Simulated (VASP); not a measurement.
A run of VASP 6.6.1 is set up as follows.

The input INCAR:

```
ALGO = Normal
DIPOL = 0.5 0.5 0.500
EDIFF = 1E-6
ENCUT = 400
GGA = PE
GGA_COMPAT = F
IDIPOL = 3
ISIF = 2
ISMEAR = 0
IVDW = 12
LASPH = T
LCHARG = F
LDIPOL = T
LREAL = F
LWAVE = F
NBANDS = 16
NELM = 120
NELMDL = -8
PREC = Accurate
SIGMA = 0.01
```

Contents of KPOINTS:

```
k-points
0
Gamma
  9 9 1
```

Contents of POSCAR:

```
GaSb
1.0
    4.0230000000      0.0000000000      0.0000000000
   -2.0115000000      3.4840201994      0.0000000000
    0.0000000000      0.0000000000     28.0000000000
Ga Sb
1 1
Direct
    0.3333333333      0.6666666667      0.5107857143
    0.6666666667      0.3333333333      0.4892142857
```

Potentials or basis: VASP PAW PBE potentials, release 64 (Ga_d, Sb).

Launch:

```console
$ cat potpaw_PBE.64/Ga_d/POTCAR potpaw_PBE.64/Sb/POTCAR > POTCAR
$ mpirun -np 1 vasp_std > vasp.out
```

Predict the band gap on the k mesh.

1.09 eV (least direct gap 1.37 eV).

Predict the dispersion energy per atom.

-0.169 eV.

Predict the largest force.

1.051 eV/Å.

Forces on the atoms (eV/Å):
```
Ga   0.000  0.000  1.051
Sb   0.000  0.000 -1.051
```

Caveat: spin-orbit coupling is left out, which moves the levels of the heavy elements.

The PBE+D3(BJ) single point behind this (2 atoms in its input) took 90 s (wall time) on one MPI rank of Intel Xeon (Emerald Rapids). The host was shared with other jobs.
